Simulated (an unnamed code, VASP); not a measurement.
**ZnO: VASP beside the unnamed code**

```
CELL_PARAMETERS angstrom
0.00000 2.19771 2.26279
2.26279 0.00000 2.26279
2.26279 2.19771 0.00000
ATOMIC_POSITIONS crystal
Zn 0.98617 0.01383 0.98617
O 0.51383 0.48617 0.51383
```

Alike in both runs: task single point; functional LDA; k mesh 14 × 14 × 14; occupations gaussian, width 0.05 eV; no spin polarisation.

|  | VASP | unnamed code |
| --- | --- | --- |
| version | VASP 6.6.1 | unnamed code |
| potentials or method | VASP PAW LDA potentials, release 64 (Zn, O) | scalar-relativistic, plane waves, PAW |
| plane-wave cutoff (eV) | 600 | 420 |
| valence electrons in the cell | 18 | 18 |

VASP gave:

* gap on the k mesh at the Fermi level (eV): 0.26
* pressure (GPa): -23.7
* traceless stress, the component that is largest in VASP (GPa): 1.42
* rms of the force components (eV/Å): 0.063

Question: Which values does the unnamed code return?

Answer: gap on the k mesh at the Fermi level (eV): 0.25; pressure (GPa): -24.2; traceless stress, the component that is largest in VASP (GPa): 1.23; rms of the force components (eV/Å): 0.047.

LDA's correlation is that of Perdew and Zunger in VASP and of Perdew and Wang (1992) in the unnamed code. Atom by atom the forces differ by 0.016 eV/Å (rms over components).

Time and hardware:

- unnamed code: 14 s of wall time on 1 thread (processor not recorded), started by `dft run input.yaml --threads 1 --pin off --max-ram 1331MiB --backend cpu --events-out ev --progress --plain --runs-dir out`.

Each time is that of a single run on a shared host, so it is rough. A time includes anything else that the run computed. The unnamed code was a development build. These times show the scale of the cost.
